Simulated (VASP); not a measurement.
# Ge2Sb2Te5 (P-3m1) in VASP: notebook

The runs below take Ge2Sb2Te5 through single point, with PBE.

Everything below comes from runs of VASP 6.6.1. Logs are shortened: lines on timing, memory, paths and dates and some standing lists are left out, and cuts for length are marked.

## 1. The cell of the first run

The structure is trigonal, space group P-3m1 (No. 164). Conventional cell: a = 4.065 Å, b = 4.065 Å, c = 18.087 Å, α = 90.00°, β = 90.00°, γ = 120.00°. Within 3.6 Å of Ge (site symmetry 3m) lie 6 Te at 2.74 to 3.23 Å. Within 3.9 Å of Sb (site symmetry 3m) lie 6 Te at 2.92 to 3.10 Å. Te (site symmetry -3m) has 6 Sb at 3.10 Å and 6 Te at 4.07 Å within 4.1 Å. Within 3.9 Å of Te (site symmetry 3m) lie 3 Sb at 2.92 Å and 3 Ge at 3.23 Å. Te (site symmetry 3m) has 3 Ge at 2.74 Å within 3.6 Å.

## 2. Single point, PBE

The input, INCAR:

```
  PREC = Accurate
  ENCUT = 520
  EDIFF = 1E-6
  ISMEAR = 0
  SIGMA = 0.03
  LREAL = False
  LASPH = True
  NELM = 80
  ALGO = Normal
  ISIF = 2
  LWAVE = False
  LCHARG = False
  GGA = PE
  NBANDS = 44
```

The input, KPOINTS:

```
Automatic mesh
0
Gamma
  9 9 2
```

The input, POSCAR:

```
Ge2Sb2Te5
1.0
    4.0650000000      0.0000000000      0.0000000000
   -2.0325000000      3.5203932664      0.0000000000
    0.0000000000      0.0000000000     18.0865499662
Ge Sb Te
2 2 5
Direct
    0.0000000000      0.0000000000      0.3314713560
    0.0000000000      0.0000000000      0.6685286440
    0.3333333333      0.6666666667      0.1121550832
    0.6666666667      0.3333333333      0.8878449168
    0.0000000000      0.0000000000      0.0000000000
    0.3333333333      0.6666666667      0.7913602895
    0.6666666667      0.3333333333      0.2086397105
    0.3333333333      0.6666666667      0.4097504733
    0.6666666667      0.3333333333      0.5902495267
```

Potentials or basis: VASP PAW PBE potentials, release 64 (Ge_d, Sb, Te).

Started as:

```console
cat potpaw_PBE.64/Ge_d/POTCAR potpaw_PBE.64/Sb/POTCAR potpaw_PBE.64/Te/POTCAR > POTCAR
mpirun -np 1 vasp_std > vasp.out
```

OUTCAR:

```text
PREC = Accurate
   ENCUT = 520
   EDIFF = 1E-6
   ISMEAR = 0
   LREAL = False
   LASPH = True
   NELM = 80
   ISIF = 2
   GGA = PE

 ion  position               nearest neighbor table
   1  0.000  0.000  0.331-   8 2.74   8 2.74   8 2.74   7 3.23   7 3.23   7 3.23
   2  0.000  0.000  0.669-   9 2.74   9 2.74   9 2.74   6 3.23   6 3.23   6 3.23
   3  0.333  0.667  0.112-   7 2.92   7 2.92   7 2.92   5 3.10   5 3.10   5 3.10
   4  0.667  0.333  0.888-   6 2.92   6 2.92   6 2.92   5 3.10   5 3.10   5 3.10
   5  0.000  0.000  0.000-   3 3.10   4 3.10   4 3.10   3 3.10   4 3.10   3 3.10
   6  0.333  0.667  0.791-   4 2.92   4 2.92   4 2.92   2 3.23   2 3.23   2 3.23
   7  0.667  0.333  0.209-   3 2.92   3 2.92   3 2.92   1 3.23   1 3.23   1 3.23
   8  0.333  0.667  0.410-   1 2.74   1 2.74   1 2.74
   9  0.667  0.333  0.590-   2 2.74   2 2.74   2 2.74

  LATTYP: Found a hexagonal cell.
 ALAT       =     4.0650000000
 C/A-ratio  =     4.4493357850

  Lattice vectors:

 A1 = (   4.0650000000,   0.0000000000,   0.0000000000)
 A2 = (  -2.0325000000,   3.5203932664,   0.0000000000)
 A3 = (   0.0000000000,   0.0000000000,  18.0865499662)

Analysis of symmetry for initial positions (statically):
=====================================================================
 Subroutine PRICEL returns:
 Original cell was already a primitive cell.

 Routine SETGRP: Setting up the symmetry group for a
 hexagonal supercell.

 Subroutine GETGRP returns: Found 12 space group operations
 (whereof 12 operations were pure point group operations)
 out of a pool of 24 trial point group operations.

The static configuration has the point symmetry D_3d.

Analysis of symmetry for dynamics (positions and initial velocities):
=====================================================================
 Subroutine PRICEL returns:
 Original cell was already a primitive cell.

 Routine SETGRP: Setting up the symmetry group for a
 hexagonal supercell.

 Subroutine GETGRP returns: Found 12 space group operations
 (whereof 12 operations were pure point group operations)
 out of a pool of 24 trial point group operations.

The dynamic configuration has the point symmetry D_3d.

 Subroutine INISYM returns: Found 12 space group operations
 (whereof 12 operations are pure point group operations),
 and found     1 'primitive' translations

----------------------------------------------------------------------------------------

                                     Primitive cell

  volume of cell :     258.8257

  direct lattice vectors                    reciprocal lattice vectors
     4.065000000  0.000000000  0.000000000     0.246002460  0.142029587  0.000000000
    -2.032500000  3.520393266  0.000000000     0.000000000  0.284059173  0.000000000
     0.000000000  0.000000000 18.086549966     0.000000000  0.000000000  0.055289704

  length of vectors
     4.065000000  4.065000000 18.086549966     0.284059173  0.284059173  0.055289704

  position of ions in fractional coordinates (direct lattice)
     0.000000000  0.000000000  0.331471356
     0.000000000  0.000000000  0.668528644
     0.333333333  0.666666667  0.112155083
     0.666666667  0.333333333  0.887844917
     0.000000000  0.000000000  0.000000000
     0.333333333  0.666666667  0.791360289
     0.666666667  0.333333333  0.208639711
     0.333333333  0.666666667  0.409750473
     0.666666667  0.333333333  0.590249527

  ion indices of the primitive-cell ions
   primitive index   ion index
                 1           1
                 2           2
                 3           3
                 4           4
                 5           5
                 6           6
                 7           7
                 8           8
                 9           9

----------------------------------------------------------------------------------------

 KPOINTS: Automatic mesh

Automatic generation of k-mesh.
 Grid dimensions read from file:
 generate k-points for:    9    9    2

 Generating k-lattice:

  Cartesian coordinates                     Fractional coordinates (reciprocal lattice)
     0.027333607  0.015781065  0.000000000     0.111111111  0.000000000  0.000000000
     0.000000000  0.031562130  0.000000000     0.000000000  0.111111111  0.000000000
     0.000000000  0.000000000  0.027644852     0.000000000  0.000000000  0.500000000

  Length of vectors
     0.031562130  0.031562130  0.027644852

  Shift w.r.t. Gamma in fractional coordinates (k-lattice)
     0.000000000  0.000000000  0.000000000

 Subroutine IBZKPT returns following result:
 ===========================================

 Found     24 irreducible k-points:

 Following reciprocal coordinates:
            Coordinates               Weight
  0.000000  0.000000  0.000000      1.000000
  0.111111  0.000000  0.000000      6.000000
  0.222222 -0.000000  0.000000      6.000000
  0.333333  0.000000  0.000000      6.000000
  0.444444 -0.000000  0.000000      6.000000
  0.111111  0.111111  0.000000      6.000000
[... 16 lines left out ...]
  0.333333  0.222222  0.500000     12.000000
  0.333333  0.333333  0.500000      2.000000
   k-points           NKPTS =     24   k-points in BZ     NKDIM =     24   number of bands    NBANDS=     44
   number of dos      NEDOS =    301   number of ions     NIONS =      9
   total plane-waves  NPLWV = 126000
   dimension x,y,z NGX =    30 NGY =   30 NGZ =  140
   dimension x,y,z NGXF=    60 NGYF=   60 NGZF=  280
   ions per type =               2   2   5
   NGX,Y,Z   is equivalent  to a cutoff of  12.27, 12.27, 12.87 a.u.
   NGXF,Y,Z  is equivalent  to a cutoff of  24.54, 24.54, 25.74 a.u.
 SYSTEM =  unknown system
   PREC   = accura    normal or accurate (medium, high low for compatibility)
   ISTART =      0    job   : 0-new  1-cont  2-samecut
   ICHARG =      2    charge: 1-file 2-atom 10-const
   ISPIN  =      1    spin polarized calculation?
   LNONCOLLINEAR =      F non collinear calculations
   LSORBIT =      F    spin-orbit coupling
   LASPH  =      T    aspherical Exc in radial PAW
   ENCUT  =  520.0 eV  38.22 Ry    6.18 a.u.   7.56  7.56 33.63*2*pi/ulx,y,z
   NELM   =     80;   NELMIN=  2; NELMDL= -5     # of ELM steps
   EDIFF  = 0.1E-05   stopping-criterion for ELM
   LREAL  =      F    real-space projection
   EDIFFG = 0.1E-04   stopping-criterion for IOM
   NSW    =      0    number of steps for IOM
   IBRION =     -1    ionic relax: 0-MD 1-quasi-New 2-CG
   NFREE  =      0    steps in history (QN), initial steepest desc. (CG)
   ISIF   =      2    stress and relaxation
   ISYM   =      2    0-nonsym 1-usesym 2-fastsym
   POTIM  = 0.5000    time-step for ionic-motion
   TEBEG  =    0.0;   TEEND  =   0.0 temperature during run
   PSTRESS=    0.0 pullay stress
   NELECT =      68.0000    total number of electrons
   NUPDOWN=      -1.0000    fix difference up-down
   EMIN   =  10.00;   EMAX   =-10.00  energy-range for DOS
   EFERMI =   0.00;   METHOD = LEGACY
   ISMEAR =     0;   SIGMA  =   0.03  broadening in eV -4-tet -1-fermi 0-gaus
   EFERMI_NEDOS =   21; number of points for ismear=-14 and -15
   IALGO  =     38    algorithm
   IMIX   =      4    mixing-type and parameters
     AMIX     =   0.40;   BMIX     =  1.00
     AMIX_MAG =   1.60;   BMIX_MAG =  1.00
  volume/ion in A,a.u.               =      28.76       194.07
  Fermi-wavevector in a.u.,A,eV,Ry     =   1.048517  1.981409 14.958069  1.099387
  Thomas-Fermi vector in A             =   2.183441
   LORBIT       =      0    0 simple, 1 ext, 2 COOP (PROOUT), +10 PAW based schemes
   GGA     = PE    functional components
   LHFCALC =     F    Hartree Fock is set to
   AEXX    =    0.0000 exact exchange contribution
   IVDW    =     0    specifies the selected vdW correction
   LEPSILON=     F    determine dielectric tensor
   LRPA    =     F    only Hartree local field effects (RPA)
 non-spin polarized calculation
 Gauss-broadening in eV      SIGMA  =   0.03
  energy-cutoff  :      520.00
  volume of cell :      258.83
 maximum number of plane-waves:      7019
 NGX is ok and might be reduce to    30

 number of electron      67.9999980 magnetization

 Free energy of the ion-electron system (eV)
  ---------------------------------------------------
  ext. energy  EPLUGINS =         0.00000000
  ---------------------------------------------------
  free energy    TOTEN  =       -33.39328132 eV

  energy without entropy =      -33.39212534  energy(sigma->0) =      -33.39270333

 E-fermi :   7.1271     XC(G=0):  -9.6154

 val. band max:        7.0901477609   @ k =   0.1111   0.0000   0.5000
 cond. band min:       7.1424942726   @ k =   0.3333   0.0000   0.5000
 fundamental gap:      0.0523465118
 Fermi energy:         7.1270738673

 k-point     1 :       0.0000    0.0000    0.0000
  band No.  band energies     occupation
      1     -17.8596      2.00000
      2     -17.8596      2.00000
      3     -17.8596      2.00000
      4     -17.8596      2.00000
      5     -17.8418      2.00000
      6     -17.8418      2.00000
[... 36 lines left out ...]
     43       9.1109      0.00000
     44       9.4426      0.00000

 k-point     2 :       0.1111    0.0000    0.0000
  band No.  band energies     occupation
      1     -17.8600      2.00000
      2     -17.8600      2.00000
      3     -17.8591      2.00000
      4     -17.8591      2.00000
      5     -17.8421      2.00000
      6     -17.8421      2.00000
[... 36 lines left out ...]
     43       9.5514      0.00000
     44       9.5753      0.00000

 k-point     3 :       0.2222   -0.0000    0.0000
  band No.  band energies     occupation
      1     -17.8610      2.00000
      2     -17.8610      2.00000
      3     -17.8579      2.00000
      4     -17.8579      2.00000
      5     -17.8428      2.00000
      6     -17.8428      2.00000
[... 976 lines left out ...]
     43      10.8063      0.00000
     44      11.0324      0.00000

 k-point    24 :       0.3333    0.3333    0.5000
  band No.  band energies     occupation
      1     -17.8614      2.00000
      2     -17.8614      2.00000
      3     -17.8572      2.00000
      4     -17.8572      2.00000
      5     -17.8431      2.00000
      6     -17.8431      2.00000
[... 36 lines left out ...]
     43      11.3861      0.00000
     44      11.5182      0.00000

------------------------ aborting loop because EDIFF is reached ----------------------------------------

  FORCE on cell =-STRESS in cart. coord.  units (eV):
  Direction    XX          YY          ZZ          XY          YZ          ZX
  --------------------------------------------------------------------------------------
  -------------------------------------------------------------------------------------
  Total       10.0144997     10.0144997      6.8364111      0.0000000     -0.0000000     -0.0000000
  in kB       61.9915330     61.9915330     42.3185999      0.0000000     -0.0000000     -0.0000000
  external PRESSURE =      55.4338887 kB  Pullay stress =       0.0000000 kB

 VOLUME and BASIS-vectors are now :
 -----------------------------------------------------------------------------
  energy-cutoff  :      520.00
  volume of cell :      258.83
      direct lattice vectors                 reciprocal lattice vectors
     4.065000000  0.000000000  0.000000000     0.246002460  0.142029587  0.000000000
    -2.032500000  3.520393266  0.000000000     0.000000000  0.284059173  0.000000000
     0.000000000  0.000000000 18.086549966     0.000000000  0.000000000  0.055289704

 POSITION                                       TOTAL-FORCE (eV/Angst)
 -----------------------------------------------------------------------------------
      0.00000      0.00000      5.99517        -0.000000      0.000000     -0.432981
      0.00000      0.00000     12.09138         0.000000     -0.000000      0.432981
     -0.00000      2.34693      2.02850         0.000000      0.000000     -0.290355
      2.03250      1.17346     16.05805        -0.000000     -0.000000      0.290355
      0.00000      0.00000      0.00000        -0.000000      0.000000      0.000000
     -0.00000      2.34693     14.31298        -0.000000      0.000000     -0.600387
      2.03250      1.17346      3.77357        -0.000000      0.000000      0.600387
     -0.00000      2.34693      7.41097        -0.000000     -0.000000      0.486236
      2.03250      1.17346     10.67558        -0.000000      0.000000     -0.486236
 -----------------------------------------------------------------------------------
    total drift:                               -0.000000     -0.000000      0.000000

  FREE ENERGIE OF THE ION-ELECTRON SYSTEM (eV)
  ---------------------------------------------------
  free  energy   TOTEN  =       -33.3932813184 eV

  energy  without entropy=      -33.3921253381  energy(sigma->0) =      -33.39270333
```

It took 4.1 min on 1 thread of AMD EPYC 9R45 (Zen 5), shared host; peak memory 0.47 GiB.

Results:

```yaml
Free_energy: -33.3933 eV
Pressure: 5.5 GPa
Largest_force: 0.600 eV/Å
Band_gap_on_the_k_mesh: zero (bands 34 and 35 overlap by 0.21 eV)
```

Forces on the atoms (eV/Å):
```
Ge   0.000  0.000 -0.433
Ge   0.000  0.000  0.433
Sb   0.000  0.000 -0.290
Sb   0.000  0.000  0.290
Te   0.000  0.000  0.000
Te   0.000  0.000 -0.600
Te   0.000  0.000  0.600
Te   0.000  0.000  0.486
Te   0.000  0.000 -0.486
```

Caveat: the cell stands under pressure; spin-orbit coupling is left out, which moves the levels of the heavy elements; this functional lacks dispersion, which binds layers or chains, so the pressure and a relaxed spacing across them are unreliable.

## 3. Single point, PBE

This run uses another cell than the first one, of 29.24 Å³/atom.

The input, INCAR:

```
PREC     = Accurate       # precision mode
ENCUT    = 520            # plane-wave cutoff, eV
EDIFF    = 1E-7           # SCF threshold, eV
ISMEAR   = 0              # smearing method
SIGMA    = 0.03           # smearing width, eV
LREAL    = False          # projectors in reciprocal space
LASPH    = True           # aspherical terms in the spheres
NELM     = 60             # most SCF steps
ALGO     = Normal         # electronic algorithm
ISIF     = 2              # what is computed and relaxed
LWAVE    = False          # write WAVECAR
LCHARG   = False          # write CHGCAR
GGA      = PE             # functional
NBANDS   = 44             # bands
```

KPOINTS is that of step 2.

POSCAR: that of step 2 with these lines changed.

```diff
@@ -4,3 +4,3 @@
    -2.0325000000      3.5203932664      0.0000000000
-    0.0000000000      0.0000000000     18.0865499662
+    0.0000000000      0.0000000000     18.3880000000
 Ge Sb Te
```

Potentials or basis: VASP PAW PBE potentials, release 64 (Ge_d, Sb, Te).

Started as:

```console
cat potpaw_PBE.64/Ge_d/POTCAR potpaw_PBE.64/Sb/POTCAR potpaw_PBE.64/Te/POTCAR > POTCAR
mpirun -np 1 vasp_std > vasp.out
```

Run time: 4.8 min. Hardware: 1 thread of AMD EPYC 9R45 (Zen 5), shared host; peak memory 0.47 GiB.

It converged, with:

```
Free energy            : -33.4889 eV
Pressure               : 4.4 GPa
Largest force          : 0.444 eV/Å
Band gap on the k mesh : zero (bands 34 and 35 overlap by 0.27 eV)
```

Forces in eV/Å, atoms in the order of the input:
```
Ge   0.000  0.000 -0.323
Ge   0.000  0.000  0.323
Sb   0.000  0.000 -0.263
Sb   0.000  0.000  0.263
Te   0.000  0.000  0.000
Te   0.000  0.000 -0.444
Te   0.000  0.000  0.444
Te   0.000  0.000  0.357
Te   0.000  0.000 -0.357
```

Stress tensor (GPa, compression positive):
```
5.16 0.00 0.00
0.00 5.16 0.00
0.00 0.00 2.92
```

Levels at points of the mesh, in eV from the Fermi level:
| k point | band 32 | band 33 | band 34 | band 35 | band 36 | band 37 |
| --- | --- | --- | --- | --- | --- | --- |
| (0.00, 0.00, 0.00) | -1.00 | -0.87 | 0.27 | 0.33 | 0.36 | 0.36 |
| (0.00, 0.00, 0.50) | -1.31 | -0.55 | 0.15 | 0.37 | 0.37 | 0.39 |

Caveat: the cell stands under pressure; spin-orbit coupling is left out, which moves the levels of the heavy elements; this functional lacks dispersion, which binds layers or chains, so the pressure and a relaxed spacing across them are unreliable.

## 4. Single point, PBE

This run uses another cell than the first one, of 29.72 Å³/atom.

The input, INCAR:

```
SYSTEM = Ge2Sb2Te5
PREC = Accurate
ENCUT = 520
EDIFF = 1E-6
ISMEAR = 0
SIGMA = 0.03
LREAL = .False.
LASPH = .True.
NELM = 60
ALGO = Normal
ISIF = 2
LWAVE = .False.
LCHARG = .False.
GGA = PE
NBANDS = 44
```

The input, KPOINTS:

```
Automatic mesh
0
Gamma
  9 9 2
  0 0 0
```

POSCAR: that of step 3 with these lines changed.

```diff
@@ -4,3 +4,3 @@
    -2.0325000000      3.5203932664      0.0000000000
-    0.0000000000      0.0000000000     18.3880000000
+    0.0000000000      0.0000000000     18.6894000000
 Ge Sb Te
```

Started as:

```console
cat potpaw_PBE.64/Ge_d/POTCAR potpaw_PBE.64/Sb/POTCAR potpaw_PBE.64/Te/POTCAR > POTCAR
mpirun -np 1 vasp_std > vasp.out
```

Wall time 3.7 min (1 thread of AMD EPYC 9R45 (Zen 5), shared host); peak memory 0.47 GiB.

The run converged. Its results:

```
Free energy            : -33.5501 eV
Pressure               : 3.4 GPa
Largest force          : 0.280 eV/Å
Band gap on the k mesh : zero (bands 34 and 35 overlap by 0.33 eV)
```

Forces on the atoms (eV/Å):
```
Ge   0.000  0.000 -0.211
Ge   0.000  0.000  0.211
Sb   0.000  0.000 -0.223
Sb   0.000  0.000  0.223
Te   0.000  0.000  0.000
Te   0.000  0.000 -0.280
Te   0.000  0.000  0.280
Te   0.000  0.000  0.218
Te   0.000  0.000 -0.218
```

Stress tensor (GPa, compression positive):
```
4.30 0.00 0.00
0.00 4.30 0.00
0.00 0.00 1.62
```

Levels at points of the mesh, in eV from the Fermi level:
```
           k point  band 32  band 33  band 34  band 35  band 36  band 37
(0.00, 0.00, 0.00)    -0.95    -0.84     0.31     0.44     0.48     0.48
(0.00, 0.00, 0.50)    -1.15    -0.46     0.18     0.49     0.49     0.51
```

Caveat: the cell stands under pressure; spin-orbit coupling is left out, which moves the levels of the heavy elements; this functional lacks dispersion, which binds layers or chains, so the pressure and a relaxed spacing across them are unreliable.

## 5. Single point, PBE

This run uses another cell than the first one, of 30.18 Å³/atom.

The input, INCAR:

```
SYSTEM = Ge2Sb2Te5
  PREC = Accurate
  ENCUT = 520
  EDIFF = 1E-6
  ISMEAR = 0
  SIGMA = 0.03
  LREAL = .False.
  LASPH = .True.
  NELM = 80
  ALGO = Normal
  ISIF = 2
  LWAVE = .False.
  LCHARG = .False.
  GGA = PE
  NBANDS = 44
```

KPOINTS is that of step 4.

POSCAR: that of step 4 with these lines changed.

```diff
@@ -2,5 +2,5 @@
 1.0
-    4.0650000000      0.0000000000      0.0000000000
-   -2.0325000000      3.5203932664      0.0000000000
-    0.0000000000      0.0000000000     18.6894000000
+    4.1645000000      0.0000000000      0.0000000000
+   -2.0822500000      3.6065627941      0.0000000000
+    0.0000000000      0.0000000000     18.0865499662
 Ge Sb Te
```

Started as:

```console
cat potpaw_PBE.64/Ge_d/POTCAR potpaw_PBE.64/Sb/POTCAR potpaw_PBE.64/Te/POTCAR > POTCAR
mpirun -np 1 vasp_std > vasp.out
```

It took 4.1 min on 1 thread of AMD EPYC 9R45 (Zen 5), shared host; peak memory 0.52 GiB.

Results (log left out):

| Item | Value |
| --- | --- |
| Free energy | -33.7468 eV |
| Pressure | 2.5 GPa |
| Largest force | 0.281 eV/Å |
| Band gap on the k mesh | 0.01 eV (least direct gap 0.14 eV) |

Forces on the atoms (eV/Å):
```
Ge   0.000  0.000 -0.207
Ge   0.000  0.000  0.207
Sb   0.000  0.000 -0.139
Sb   0.000  0.000  0.139
Te   0.000  0.000  0.000
Te   0.000  0.000 -0.281
Te   0.000  0.000  0.281
Te   0.000  0.000  0.228
Te   0.000  0.000 -0.228
```

Stress tensor (GPa, compression positive):
```
2.79 0.00 0.00
0.00 2.79 0.00
0.00 0.00 1.86
```

Levels at points of the mesh, in eV from the valence-band top:
```csv
k point,band 31,band 32,band 33,band 34,band 35,band 36,band 37,band 38
"(0.00, 0.00, 0.00)",-1.48,-1.22,-1.08,0.00,0.14,0.15,0.15,1.05
"(0.00, 0.00, 0.50)",-1.52,-1.52,-0.88,-0.04,0.16,0.16,0.16,1.00
```

Caveat: spin-orbit coupling is left out, which moves the levels of the heavy elements; this functional lacks dispersion, which binds layers or chains, so the pressure and a relaxed spacing across them are unreliable. A k mesh can miss the band edges.

(Part 1 of 2 ends here.)

The gap in the log of VASP goes by the Fermi energy; the results here count the filled bands.